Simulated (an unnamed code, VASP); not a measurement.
One calculation of WSeS, two programs

```xyz
3
Lattice="3.2404 0.0000 0.0000 -1.6202 2.8063 0.0000 0.0000 0.0000 24.7600" Properties=species:S:1:pos:R:3 pbc="T T T"
S     0.0000    0.0000   13.8589
W     0.0000    1.8709   15.3717
Se    0.0000    0.0000   17.0621
```

Alike in both runs: task single point; functional PBEsol; dispersion D3(BJ); k mesh 12 × 12 × 1; occupations gaussian, width 0.04 eV; no spin polarisation.

|  | VASP | unnamed code |
| --- | --- | --- |
| version | VASP 6.6.1 | unnamed code |
| potentials or method | VASP PAW PBE potentials, release 64 (S, W_sv, Se), cutoff 400 eV | scalar-relativistic, plane waves, PAW |
| valence electrons in the cell | 26 | 36 |

VASP gave:

* gap on the k mesh at the Fermi level (eV): 1.66
* least direct gap on the mesh (eV): 1.68
* rms of the force components (eV/Å): 0.051

Question: Which values does the unnamed code return?

Answer: gap on the k mesh at the Fermi level (eV): 1.65; least direct gap on the mesh (eV): 1.68; rms of the force components (eV/Å): 0.044.

VASP's potentials were made for PBE, not for PBEsol, and the unnamed code warns of the same on its side. Atom by atom the forces differ by 0.025 eV/Å (rms over components). VASP's potentials hold 26 valence electrons a cell and the unnamed code's 36, so a difference there can come from the potentials and not from the codes.

Spin-orbit coupling is off throughout.

Run times:

|  | VASP | unnamed code |
| --- | --- | --- |
| wall time | not given | 11 s |
| run on | 1 core | 2 threads |
| processor | Intel Xeon 6975P-C (Granite Rapids) | Intel Xeon Platinum 8259CL (Skylake/Cascade Lake) |
| launch command | `mpirun -np 1 vasp_std > vasp.out` | `dft run input.yaml --threads 2 --pin off --max-ram 5120MiB --backend cpu --events-out ev --progress --plain --runs-dir out` |

Each time is that of a single run on a host shared with other jobs, which can slow it. A time includes anything else that the run computed. The unnamed code was a development build.
